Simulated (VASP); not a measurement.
**SiC: single point with r2SCAN**

The system is SiC.

```
Si C
1.0
     4.34800    0.00000    0.00000
     0.00000   -4.34800    0.00000
     0.00000    0.00000   -4.34800
Si C
4 4
Direct
  0.00000 0.51380 0.50000
  0.50000 0.00000 0.50000
  0.50000 0.50000 0.00000
  0.00000 0.00000 0.00000
  0.75000 0.75000 0.75000
  0.25000 0.25000 0.75000
  0.25000 0.75000 0.25000
  0.75000 0.25000 0.25000
```

This cell differs from its parent crystal: atom 1 (Si) moved -0.060 Å along Cartesian [0 1 0].

```yaml
Program: VASP 6.6.1
Task: single point
Functional: r2SCAN
Potentials_or_basis: VASP PAW PBE potentials, release 64 (Si, C)
Cutoff: 520 eV
k_mesh: 6 × 6 × 6
Occupations: gaussian, width 0.05 eV
Spin: no spin polarisation
Dipole_correction: no
Further_INCAR_settings: ALGO = Normal; EDIFF = 1e-06; NBANDS = 26
```

The pressure is 1.3 GPa. The largest force is 1.594 eV/Å and the band gap on the k mesh is 1.48 eV.

Forces on the atoms (eV/Å):
```
Si   0.000  1.594  0.000
Si   0.000 -0.347  0.000
Si   0.000  0.293  0.000
Si   0.000 -0.347  0.000
C   -0.185 -0.313 -0.185
C   -0.140 -0.283  0.140
C    0.185 -0.313  0.185
C    0.140 -0.283 -0.140
```

Stress tensor (GPa, compression positive):
```
1.33 0.00 0.93
0.00 1.10 0.00
0.93 0.00 1.33
```

Levels at points of the mesh, in eV from the valence-band top:
| k point | band 13 | band 14 | band 15 | band 16 | band 17 | band 18 | band 19 | band 20 |
| --- | --- | --- | --- | --- | --- | --- | --- | --- |
| (0.00, 0.00, 0.00) | -3.36 | -0.15 | -0.08 | 0.00 | 1.48 | 1.63 | 1.80 | 4.75 |
| (0.50, 0.00, 0.00) | -2.11 | -2.11 | -2.10 | -2.09 | 4.47 | 4.47 | 5.65 | 5.66 |
| (0.00, 0.50, 0.00) | -2.32 | -2.22 | -2.00 | -1.90 | 4.39 | 4.56 | 5.54 | 5.78 |
| (0.50, 0.50, 0.00) | -1.39 | -1.35 | -1.29 | -1.25 | 5.87 | 5.95 | 6.06 | 6.15 |
| (0.50, 0.00, 0.50) | -1.53 | -1.41 | -1.24 | -1.11 | 5.96 | 5.99 | 6.03 | 6.06 |
| (0.50, 0.50, 0.50) | -1.18 | -1.14 | -1.10 | -0.96 | 5.94 | 5.95 | 5.98 | 6.00 |

Wall time 3.9 min on 1 thread of AMD EPYC 7R13 Processor (Zen 3), with other jobs on the host, peak memory 0.2 GiB.

Caveat: the cell differs from its parent crystal (atom 1 (Si) moved -0.060 Å along Cartesian [0 1 0]); the PAW data sets were made with another functional, which shifts forces and pressure a little. A k mesh can miss the band edges.
